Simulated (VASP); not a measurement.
# InSb in VASP: further runs

InSb is run at these levels: PBE; tasks: single point.

Program: VASP 6.6.1. These are calculated values, not measurements. Logs are shortened: lines on timing, memory, paths and dates and some standing lists are left out, and cuts for length are marked.

### 1 The cell of the first run

The structure is cubic, space group F-43m (No. 216). The conventional cell has a = 6.701 Å, b = 6.701 Å, c = 6.701 Å, α = 90.00°, β = 90.00°, γ = 90.00°. Within 3.8 Å of In (site symmetry -43m) lie 4 Sb at 2.90 Å. Sb (site symmetry -43m) has 4 In at 2.90 Å within 3.8 Å.

### 2 Single point, PBE (volume scaled by 1.03)

File INCAR:

```
SYSTEM = InSb
PREC = Accurate ; ENCUT = 520
EDIFF = 1E-7 ; ISMEAR = 0
SIGMA = 0.1 ; LREAL = .False.
LASPH = .True. ; NELM = 80
ALGO = Normal ; ISIF = 2
LWAVE = .False. ; LCHARG = .True.
GGA = PE ; LELF = .True.
LVHAR = .True. ; NBANDS = 16
```

File KPOINTS:

```
regular mesh
0
Gamma
  14 14 14
  0 0 0
```

File POSCAR:

```
InSb
1.0
    0.0000000000      3.3502549080      3.3502549080
    3.3502549080      0.0000000000      3.3502549080
    3.3502549080      3.3502549080      0.0000000000
In Sb
1 1
Direct
    0.0000000000      0.0000000000      0.0000000000
    0.2500000000      0.2500000000      0.2500000000
```

Potentials or basis: VASP PAW PBE potentials, release 64 (In_d, Sb).

Command:

```sh
$ cat potpaw_PBE.64/In_d/POTCAR potpaw_PBE.64/Sb/POTCAR > POTCAR
$ mpirun -np 1 vasp_std > vasp.out
```

OUTCAR:

```text
SYSTEM = InSb
   PREC = Accurate
   ENCUT = 520
   EDIFF = 1E-7
   ISMEAR = 0
   LREAL = .False.
   LASPH = .True.
   NELM = 80
   ISIF = 2
   GGA = PE

 ion  position               nearest neighbor table
   1  0.000  0.000  0.000-   2 2.90   2 2.90   2 2.90   2 2.90
   2  0.250  0.250  0.250-   1 2.90   1 2.90   1 2.90   1 2.90

  LATTYP: Found a face centered cubic cell.
 ALAT       =     6.7005098160

  Lattice vectors:

 A1 = (   0.0000000000,   3.3502549080,   3.3502549080)
 A2 = (   3.3502549080,   0.0000000000,   3.3502549080)
 A3 = (   3.3502549080,   3.3502549080,   0.0000000000)

Analysis of symmetry for initial positions (statically):
=====================================================================
 Subroutine PRICEL returns:
 Original cell was already a primitive cell.

 Routine SETGRP: Setting up the symmetry group for a
 face centered cubic supercell.

 Subroutine GETGRP returns: Found 24 space group operations
 (whereof 24 operations were pure point group operations)
 out of a pool of 48 trial point group operations.

The static configuration has the point symmetry T_d .

Analysis of symmetry for dynamics (positions and initial velocities):
=====================================================================
 Subroutine PRICEL returns:
 Original cell was already a primitive cell.

 Routine SETGRP: Setting up the symmetry group for a
 face centered cubic supercell.

 Subroutine GETGRP returns: Found 24 space group operations
 (whereof 24 operations were pure point group operations)
 out of a pool of 48 trial point group operations.

The dynamic configuration has the point symmetry T_d .

 Subroutine INISYM returns: Found 24 space group operations
 (whereof 24 operations are pure point group operations),
 and found     1 'primitive' translations

----------------------------------------------------------------------------------------

                                     Primitive cell

  volume of cell :      75.2079

  direct lattice vectors                    reciprocal lattice vectors
     0.000000000  3.350254908  3.350254908    -0.149242375  0.149242375  0.149242375
     3.350254908  0.000000000  3.350254908     0.149242375 -0.149242375  0.149242375
     3.350254908  3.350254908  0.000000000     0.149242375  0.149242375 -0.149242375

  length of vectors
     4.737975928  4.737975928  4.737975928     0.258495376  0.258495376  0.258495376

  position of ions in fractional coordinates (direct lattice)
     0.000000000  0.000000000  0.000000000
     0.250000000  0.250000000  0.250000000

  ion indices of the primitive-cell ions
   primitive index   ion index
                 1           1
                 2           2

----------------------------------------------------------------------------------------

 KPOINTS: regular mesh

Automatic generation of k-mesh.
 Grid dimensions read from file:
 generate k-points for:   14   14   14

 Generating k-lattice:

  Cartesian coordinates                     Fractional coordinates (reciprocal lattice)
    -0.010660170  0.010660170  0.010660170     0.071428571  0.000000000  0.000000000
     0.010660170 -0.010660170  0.010660170     0.000000000  0.071428571  0.000000000
     0.010660170  0.010660170 -0.010660170     0.000000000  0.000000000  0.071428571

  Length of vectors
     0.018463955  0.018463955  0.018463955

  Shift w.r.t. Gamma in fractional coordinates (k-lattice)
     0.000000000  0.000000000  0.000000000

 Subroutine IBZKPT returns following result:
 ===========================================

 Found    104 irreducible k-points:

 Following reciprocal coordinates:
            Coordinates               Weight
  0.000000  0.000000  0.000000      1.000000
  0.071429  0.000000  0.000000      8.000000
  0.142857  0.000000  0.000000      8.000000
  0.214286  0.000000  0.000000      8.000000
  0.285714  0.000000  0.000000      8.000000
  0.357143  0.000000  0.000000      8.000000
[... 16 lines left out ...]
  0.214286  0.142857  0.000000     24.000000
  0.285714  0.142857  0.000000     24.000000
 [... further k-points ...]
   k-points           NKPTS =    104   k-points in BZ     NKDIM =    104   number of bands    NBANDS=     16
   number of dos      NEDOS =    301   number of ions     NIONS =      2
   total plane-waves  NPLWV =  46656
   dimension x,y,z NGX =    36 NGY =   36 NGZ =   36
   dimension x,y,z NGXF=    72 NGYF=   72 NGZF=   72
   ions per type =               1   1
   NGX,Y,Z   is equivalent  to a cutoff of  12.63, 12.63, 12.63 a.u.
   NGXF,Y,Z  is equivalent  to a cutoff of  25.26, 25.26, 25.26 a.u.
 SYSTEM =  InSb
   PREC   = accura    normal or accurate (medium, high low for compatibility)
   ISTART =      0    job   : 0-new  1-cont  2-samecut
   ICHARG =      2    charge: 1-file 2-atom 10-const
   ISPIN  =      1    spin polarized calculation?
   LNONCOLLINEAR =      F non collinear calculations
   LSORBIT =      F    spin-orbit coupling
   LASPH  =      T    aspherical Exc in radial PAW
   ENCUT  =  520.0 eV  38.22 Ry    6.18 a.u.   8.81  8.81  8.81*2*pi/ulx,y,z
   NELM   =     80;   NELMIN=  2; NELMDL= -5     # of ELM steps
   EDIFF  = 0.1E-06   stopping-criterion for ELM
   LREAL  =      F    real-space projection
   EDIFFG = 0.1E-05   stopping-criterion for IOM
   NSW    =      0    number of steps for IOM
   IBRION =     -1    ionic relax: 0-MD 1-quasi-New 2-CG
   NFREE  =      0    steps in history (QN), initial steepest desc. (CG)
   ISIF   =      2    stress and relaxation
   ISYM   =      2    0-nonsym 1-usesym 2-fastsym
   POTIM  = 0.5000    time-step for ionic-motion
   TEBEG  =    0.0;   TEEND  =   0.0 temperature during run
   PSTRESS=    0.0 pullay stress
   NELECT =      18.0000    total number of electrons
   NUPDOWN=      -1.0000    fix difference up-down
   EMIN   =  10.00;   EMAX   =-10.00  energy-range for DOS
   EFERMI =   0.00;   METHOD = LEGACY
   ISMEAR =     0;   SIGMA  =   0.10  broadening in eV -4-tet -1-fermi 0-gaus
   EFERMI_NEDOS =   21; number of points for ismear=-14 and -15
   IALGO  =     38    algorithm
   IMIX   =      4    mixing-type and parameters
     AMIX     =   0.40;   BMIX     =  1.00
     AMIX_MAG =   1.60;   BMIX_MAG =  1.00
  volume/ion in A,a.u.               =      37.60       253.76
  Fermi-wavevector in a.u.,A,eV,Ry     =   1.016431  1.920776 14.056608  1.033132
  Thomas-Fermi vector in A             =   2.149774
   LORBIT       =      0    0 simple, 1 ext, 2 COOP (PROOUT), +10 PAW based schemes
   GGA     = PE    functional components
   LHFCALC =     F    Hartree Fock is set to
   AEXX    =    0.0000 exact exchange contribution
   IVDW    =     0    specifies the selected vdW correction
   LEPSILON=     F    determine dielectric tensor
   LRPA    =     F    only Hartree local field effects (RPA)
 non-spin polarized calculation
 Gauss-broadening in eV      SIGMA  =   0.10
  energy-cutoff  :      520.00
  volume of cell :       75.21
 maximum number of plane-waves:      2085
   NGX = 17   NGY = 17   NGZ = 17

 number of electron      18.0000005 magnetization

 Free energy of the ion-electron system (eV)
  ---------------------------------------------------
  ext. energy  EPLUGINS =         0.00000000
  ---------------------------------------------------
  free energy    TOTEN  =        -6.94641039 eV

  energy without entropy =       -6.94630261  energy(sigma->0) =       -6.94635650

 E-fermi :   4.1757     XC(G=0):  -8.2609

 val. band max:        4.0969802987   @ k =   0.0000   0.0000   0.0000
 cond. band min:       4.4700930799   @ k =   0.5000   0.0000   0.0000
 fundamental gap:      0.3731127812
 Fermi energy:         4.1757199875

 k-point     1 :       0.0000    0.0000    0.0000
  band No.  band energies     occupation
      1     -10.3241      2.00000
      2     -10.3241      2.00000
      3     -10.3241      2.00000
      4     -10.2638      2.00000
      5     -10.2638      2.00000
      6      -6.0254      2.00000
[... 8 lines left out ...]
     15      12.1744      0.00000
     16      12.1744      0.00000

 k-point     2 :       0.0714    0.0000    0.0000
  band No.  band energies     occupation
      1     -10.3256      2.00000
      2     -10.3233      2.00000
      3     -10.3233      2.00000
      4     -10.2638      2.00000
      5     -10.2638      2.00000
      6      -5.9854      2.00000
[... 8 lines left out ...]
     15      11.8150      0.00000
     16      11.8150      0.00000

 k-point     3 :       0.1429    0.0000    0.0000
  band No.  band energies     occupation
      1     -10.3298      2.00000
      2     -10.3213      2.00000
      3     -10.3213      2.00000
      4     -10.2639      2.00000
      5     -10.2639      2.00000
      6      -5.8679      2.00000
[... 8 lines left out ...]
     15      11.4256      0.00000
     16      11.4256      0.00000

 k-point     4 :       0.2143    0.0000    0.0000
  band No.  band energies     occupation
      1     -10.3360      2.00000
      2     -10.3184      2.00000
      3     -10.3184      2.00000
      4     -10.2638      2.00000
      5     -10.2638      2.00000
      6      -5.6817      2.00000
[... 8 lines left out ...]
     15      11.2683      0.00000
     16      11.2683      0.00000
[... 324 lines left out ...]
 k-point    22 :       0.1429    0.1429    0.0000
  band No.  band energies     occupation
      1     -10.3349      2.00000
      2     -10.3185      2.00000
      3     -10.3185      2.00000
      4     -10.2656      2.00000
      5     -10.2625      2.00000
      6      -5.8146      2.00000
[... 8 lines left out ...]
     15      10.9349      0.00000
     16      12.3755      0.00000

 k-point    23 :       0.2143    0.1429    0.0000
  band No.  band energies     occupation
      1     -10.3402      2.00000
      2     -10.3160      2.00000
      3     -10.3156      2.00000
      4     -10.2665      2.00000
      5     -10.2620      2.00000
      6      -5.6756      2.00000
[... 8 lines left out ...]
     15      11.4920      0.00000
     16      12.2891      0.00000

 k-point    24 :       0.2857    0.1429    0.0000
  band No.  band energies     occupation
      1     -10.3459      2.00000
      2     -10.3136      2.00000
      3     -10.3126      2.00000
      4     -10.2670      2.00000
      5     -10.2615      2.00000
      6      -5.4747      2.00000
[... 8 lines left out ...]
     15      11.9281      0.00000
     16      12.2799      0.00000

 [... further k-points ...]
[... 5 lines left out ...]
  --------------------------------------------------------------------------------------
  -------------------------------------------------------------------------------------
  Total       -0.4826917     -0.4826917     -0.4826917      0.0000000      0.0000000     -0.0000000
  in kB      -10.2829286    -10.2829286    -10.2829286      0.0000000      0.0000000     -0.0000000
  external PRESSURE =     -10.2829286 kB  Pullay stress =       0.0000000 kB

 VOLUME and BASIS-vectors are now :
 -----------------------------------------------------------------------------
  energy-cutoff  :      520.00
  volume of cell :       75.21
      direct lattice vectors                 reciprocal lattice vectors
     0.000000000  3.350254908  3.350254908    -0.149242375  0.149242375  0.149242375
     3.350254908  0.000000000  3.350254908     0.149242375 -0.149242375  0.149242375
     3.350254908  3.350254908  0.000000000     0.149242375  0.149242375 -0.149242375

 POSITION                                       TOTAL-FORCE (eV/Angst)
 -----------------------------------------------------------------------------------
      0.00000      0.00000      0.00000         0.000000      0.000000     -0.000000
      1.67513      1.67513      1.67513        -0.000000     -0.000000      0.000000
 -----------------------------------------------------------------------------------
    total drift:                               -0.000000     -0.000000     -0.000000

  FREE ENERGIE OF THE ION-ELECTRON SYSTEM (eV)
  ---------------------------------------------------
  free  energy   TOTEN  =        -6.9464103935 eV

  energy  without entropy=       -6.9463026102  energy(sigma->0) =       -6.94635650
```

Wall time 2.4 min (1 thread of Intel Xeon 6975P-C, shared host); peak memory 0.29 GiB.

What came out:

```yaml
Free_energy: -6.9464 eV
Pressure: -1.0 GPa
Band_gap_on_the_k_mesh: zero (filled and empty bands touch)
```

Caveat: spin-orbit coupling is left out, which moves the levels of the heavy elements.

(Continued in part 2 of 2.)
